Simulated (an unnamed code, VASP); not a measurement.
**MgSe: VASP beside the unnamed code**

The input INCAR:

```
SYSTEM = MgSe
PREC = Accurate ; ENCUT = 600
EDIFF = 1E-6 ; ISMEAR = 0
SIGMA = 0.020999999999999998 ; LREAL = .FALSE.
LASPH = .TRUE. ; NELM = 120
ALGO = Normal ; ISIF = 2
LWAVE = .FALSE. ; LCHARG = .FALSE.
GGA = PE ; NBANDS = 11
GGA_COMPAT = .FALSE.
```

Contents of KPOINTS:

```
Automatic mesh
0
G
  7 7 10
  0 0 0
```

File POSCAR:

```
MgSe
1.0
    4.4902595100      0.0000000000      0.0000000000
   -2.2451297500      3.8886788000      0.0000000000
    0.0000000000      0.0000000000      2.7588116000
Mg Se
1 1
Direct
    0.0000000000      0.0000000000      0.0000000000
    0.6666666700      0.3333333300      0.5000000000
```

The input input.yaml:

```yaml
crystal:
  lattice:
    - [4.49025951, 0.0, 0.0]
    - [-2.24512975, 3.8886788, 0.0]
    - [0.0, 0.0, 2.7588116]
  atoms:
    - { symbol: Mg, position: [0.0, 0.0, 0.0] }
    - { symbol: Se, position: [0.66666667, 0.33333333, 0.5] }
hamiltonian:
  xc: pbe
  pseudopotentials: { kind: paw }
kpoints:
  mp_grid: { grid: [7, 7, 10] }
scf:
  occupations: { method: gaussian, width: 0.021 }
output:
  forces: true
  stress: true
  eigenvalues: true
  write_density: true
  write_potential: true
  elf: true
  volumetric_format: npy
```

Alike in both runs: task single point; functional PBE; k mesh 7 × 7 × 10; occupations gaussian, width 0.021 eV; no spin polarisation.

|  | VASP | unnamed code |
| --- | --- | --- |
| version | VASP 6.6.1 | unnamed code |
| potentials or method | VASP PAW PBE potentials, release 64 (Mg, Se) | unnamed-code PAW |
| plane-wave cutoff (eV) | 600 | 420 |
| valence electrons in the cell | 8 | 26 |

The unnamed code gave:

```
gap on the k mesh at the Fermi level (eV)                     : none
pressure (GPa)                                                : 2.7
traceless stress, the component that is largest in VASP (GPa) : 9.12
```

**Question.** Which values does VASP return?

**Answer.** gap on the k mesh at the Fermi level (eV): none; pressure (GPa): 2.7; traceless stress, the component that is largest in VASP (GPa): 9.14.

A gap of «none» marks a metal or a gap that the smearing closes. VASP's potentials hold 8 valence electrons a cell and the unnamed code's 26, so a difference there can come from the potentials and not from the codes.

Cost of the runs:

- unnamed code: 3.1 s of wall time on 2 threads of an Arm Neoverse V1, started by `dft run input.yaml --threads 2 --pin off --max-ram 5632MiB --backend cpu --events-out ev --progress --plain --runs-dir out`.

Each time is that of a single run on a shared host, so it is rough. A run may also have computed things that aren't shown. The unnamed code was a development build.
